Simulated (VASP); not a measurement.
# Al in VASP: single point with PBE

Aim: the single point of Al with PBE.

Program: VASP 6.6.1. These are calculated values, not measurements. Logs are shortened: lines on timing, memory, paths and dates and some standing lists are left out, and cuts for length are marked.

### Step 1. The cell of the first run

The cell holds a slab with vacuum, 12 atoms: a = 5.058 Å, b = 5.058 Å, c = 32.625 Å, α = 90.00°, β = 90.00°, γ = 120.00°.

### Step 2. Single point, PBE

INCAR

```
SYSTEM = Al
PREC = Accurate
ENCUT = 400
EDIFF = 1E-6
ISMEAR = 1
SIGMA = 0.1
LREAL = .False.
LASPH = .True.
NELM = 120
ALGO = Normal
ISIF = 2
LWAVE = .False.
LCHARG = .False.
LDIPOL = .True.
IDIPOL = 3
DIPOL = 0.5 0.5 0.710
GGA = PE
NBANDS = 30
GGA_COMPAT = .False.
NELMDL = -8
```

KPOINTS

```
regular mesh
0
Gamma
  9 9 1
  0 0 0
```

POSCAR

```
Al
1.0
    2.5288423366      4.3800834114      0.0000000000
   -5.0576846733      0.0000000000      0.0000000000
    0.0000000000      0.0000000000     32.6249777662
Al
12
Direct
    0.0000000000      0.0000000000      0.6062689796
    0.3333333333      0.6666666667      0.6062719791
    0.6666666667      0.3333333333      0.6062044761
    0.3334718721      1.0001444553      0.6759819767
    0.6666725832      0.6665281279      0.6759819767
   -0.0001444553      0.3333274168      0.6759819767
    0.6666595078      0.9999361988      0.7444697608
    0.0000638012      0.6667233090      0.7444697608
    0.3332766910      0.3333404922      0.7444697608
    0.0000000000      0.0000000000      0.8142104690
    0.3333333333      0.6666666667      0.8142123378
    0.6666666667      0.3333333333      0.8141995978
```

Potentials or basis: VASP PAW PBE potentials, release 64 (Al).

On the command line:

```console
cat potpaw_PBE.64/Al/POTCAR > POTCAR
mpirun -np 1 vasp_std > vasp.out
```

OUTCAR:

```text
SYSTEM = Al
   PREC = Accurate
   ENCUT = 400
   EDIFF = 1E-6
   ISMEAR = 1
   LREAL = .False.
   LASPH = .True.
   NELM = 120
   ISIF = 2
   GGA = PE
   NELMDL = -8

 ion  position               nearest neighbor table
   1  0.000  0.000  0.606-   4 2.83   6 2.83   5 2.83   2 2.92   2 2.92   2 2.92   3 2.92   3 2.92
                             3 2.92
   2  0.333  0.667  0.606-   4 2.83   6 2.83   5 2.83   1 2.92   1 2.92   1 2.92   3 2.92   3 2.92
                             3 2.92
   3  0.667  0.333  0.606-   6 2.83   4 2.83   5 2.83   1 2.92   1 2.92   1 2.92   2 2.92   2 2.92
                             2 2.92
   4  0.333  0.000  0.676-   7 2.80   9 2.80   8 2.80   2 2.83   1 2.83   3 2.83   6 2.92   5 2.92
                             6 2.92   5 2.92   5 2.92   6 2.92
   5  0.667  0.667  0.676-   9 2.80   8 2.80   7 2.80   2 2.83   1 2.83   3 2.83   6 2.92   4 2.92
                             4 2.92   6 2.92   4 2.92   6 2.92
   6  1.000  0.333  0.676-   8 2.80   7 2.80   9 2.80   2 2.83   1 2.83   3 2.83   5 2.92   4 2.92
                             4 2.92   5 2.92   5 2.92   4 2.92
   7  0.667  1.000  0.744-   4 2.80   6 2.80   5 2.80  12 2.83  10 2.83  11 2.83   8 2.92   9 2.92
                             8 2.92   9 2.92   9 2.92   8 2.92
   8  0.000  0.667  0.744-   6 2.80   5 2.80   4 2.80  12 2.83  10 2.83  11 2.83   9 2.92   7 2.92
                             7 2.92   9 2.92   9 2.92   7 2.92
   9  0.333  0.333  0.744-   5 2.80   4 2.80   6 2.80  12 2.83  10 2.83  11 2.83   8 2.92   7 2.92
                             7 2.92   8 2.92   7 2.92   8 2.92
  10  0.000  0.000  0.814-   7 2.83   8 2.83   9 2.83  11 2.92  11 2.92  11 2.92  12 2.92  12 2.92
                            12 2.92
  11  0.333  0.667  0.814-   8 2.83   7 2.83   9 2.83  10 2.92  10 2.92  10 2.92  12 2.92  12 2.92
                            12 2.92
  12  0.667  0.333  0.814-   7 2.83   8 2.83   9 2.83  10 2.92  10 2.92  10 2.92  11 2.92  11 2.92
                            11 2.92

  LATTYP: Found a hexagonal cell.
 ALAT       =     5.0576846733
 C/A-ratio  =     6.4505756831

  Lattice vectors:

 A1 = (   2.5288423366,   4.3800834114,   0.0000000000)
 A2 = (  -5.0576846733,   0.0000000000,   0.0000000000)
 A3 = (   0.0000000000,   0.0000000000,  32.6249777662)

Analysis of symmetry for initial positions (statically):
=====================================================================
 Subroutine PRICEL returns:
 Original cell was already a primitive cell.

 Routine SETGRP: Setting up the symmetry group for a
 hexagonal supercell.

 Subroutine GETGRP returns: Found  3 space group operations
 (whereof  3 operations were pure point group operations)
[... 147 lines left out ...]
  volume/ion in A,a.u.               =      60.23       406.44
  Fermi-wavevector in a.u.,A,eV,Ry     =   0.602348  1.138273  4.936510  0.362823
  Thomas-Fermi vector in A             =   1.654923
   LORBIT       =      0    0 simple, 1 ext, 2 COOP (PROOUT), +10 PAW based schemes
   GGA     = PE    functional components
   LHFCALC =     F    Hartree Fock is set to
   AEXX    =    0.0000 exact exchange contribution
   IVDW    =     0    specifies the selected vdW correction
   LEPSILON=     F    determine dielectric tensor
   LRPA    =     F    only Hartree local field effects (RPA)
 non-spin polarized calculation
 Methfessel and Paxton  Order N= 1 SIGMA  =   0.10
  energy-cutoff  :      400.00
  volume of cell :      722.74
 maximum number of plane-waves:     13158
 NGX is ok and might be reduce to    36

 dipolmoment           0.000000      0.000000      0.000004 electrons x Angstroem

 number of electron      36.0000000 magnetization

 dipolmoment           0.000000      0.000000     -0.000007 electrons x Angstroem

 Free energy of the ion-electron system (eV)
  ---------------------------------------------------
  ext. energy  EPLUGINS =         0.00000000
  ---------------------------------------------------
  free energy    TOTEN  =       -42.56435327 eV

  energy without entropy =      -42.56089953  energy(sigma->0) =      -42.56320202

 E-fermi :  -0.5712     XC(G=0):  -3.3976

 val. band max:       -0.5733285612   @ k =   0.1111   0.0000   0.0000
 cond. band min:      -0.5573824947   @ k =   0.3333   0.0000   0.0000
 fundamental gap:      0.0159460665
 Fermi energy:        -0.5712047154

 k-point     1 :       0.0000    0.0000    0.0000
  band No.  band energies     occupation
      1     -11.3109      2.00000
      2     -10.1696      2.00000
      3      -8.4730      2.00000
      4      -6.0806      2.00000
      5      -3.8494      2.00000
      6      -3.8484      2.00000
[... 484 lines left out ...]
     29       3.6950      0.00000
     30       3.6952      0.00000

------------------------ aborting loop because EDIFF is reached ----------------------------------------

 vacuum level on the upper side and lower side of the slab       (xc-potential included)        -0.022        -0.023

  FORCE on cell =-STRESS in cart. coord.  units (eV):
  Direction    XX          YY          ZZ          XY          YZ          ZX
  --------------------------------------------------------------------------------------
  -------------------------------------------------------------------------------------
  Total       -4.6223753     -4.6223753     -0.2282146     -0.0000000      0.0000000      0.0000000
  in kB      -10.2468749    -10.2468749     -0.5059059     -0.0000000      0.0000000      0.0000000
  external PRESSURE =      -6.9998852 kB  Pullay stress =       0.0000000 kB

 VOLUME and BASIS-vectors are now :
 -----------------------------------------------------------------------------
  energy-cutoff  :      400.00
  volume of cell :      722.74
      direct lattice vectors                 reciprocal lattice vectors
     2.528842337  4.380083411  0.000000000     0.000000000  0.228306154  0.000000000
    -5.057684673  0.000000000  0.000000000    -0.197718930  0.114153077  0.000000000
     0.000000000  0.000000000 32.624977766     0.000000000  0.000000000  0.030651362

 POSITION                                       TOTAL-FORCE (eV/Angst)
 -----------------------------------------------------------------------------------
      0.00000      0.00000     19.77951         0.000000      0.000000      0.006530
     -2.52884      1.46003     19.77961         0.000000      0.000000      0.006287
      0.00000      2.92006     19.77741         0.000000      0.000000      0.011535
      0.84257      1.46063     22.05390         0.001151     -0.001891      0.005193
     -1.68518      2.92008     22.05390        -0.002213     -0.000051      0.005193
      0.84261      4.37945     22.05390         0.001062      0.001942      0.005193
     -3.37149      2.92002     24.28831        -0.000603      0.000110     -0.004795
     -3.37191      0.00028     24.28831         0.000207     -0.000577     -0.004795
     -0.84313      1.45978     24.28831         0.000397      0.000467     -0.004795
      0.00000      0.00000     26.56360         0.000000      0.000000     -0.008615
     -2.52884      1.46003     26.56366         0.000000      0.000000     -0.008715
      0.00000      2.92006     26.56324         0.000000      0.000000     -0.008218
 -----------------------------------------------------------------------------------
    total drift:                               -0.000000      0.000000      0.000041

  FREE ENERGIE OF THE ION-ELECTRON SYSTEM (eV)
  ---------------------------------------------------
  free  energy   TOTEN  =       -42.5643532670 eV

  energy  without entropy=      -42.5608995275  energy(sigma->0) =      -42.56320202

 vacuum level on the upper side and lower side of the slab         3.281         3.279
```

Wall time 8.7 min (1 thread of Intel Xeon 8481C, shared host); peak memory 0.66 GiB.

Results:

```
Free energy            : -42.5644 eV
Largest force          : 0.012 eV/Å
Band gap on the k mesh : zero (bands 18 and 19 overlap by 1.89 eV)
```

Forces in eV/Å, atoms in the order of the input:
```
Al   0.000  0.000  0.007
Al   0.000  0.000  0.006
Al   0.000  0.000  0.012
Al   0.001 -0.002  0.005
Al  -0.002  0.000  0.005
Al   0.001  0.002  0.005
Al  -0.001  0.000 -0.005
Al   0.000 -0.001 -0.005
Al   0.000  0.000 -0.005
Al   0.000  0.000 -0.009
Al   0.000  0.000 -0.009
Al   0.000  0.000 -0.008
```

Levels at points of the mesh, in eV from the Fermi level:
| k point | band 16 | band 17 | band 18 | band 19 | band 20 | band 21 |
| --- | --- | --- | --- | --- | --- | --- |
| (0.00, 0.00, 0.00) | -2.18 | -2.18 | -0.68 | -0.68 | -0.68 | -0.68 |
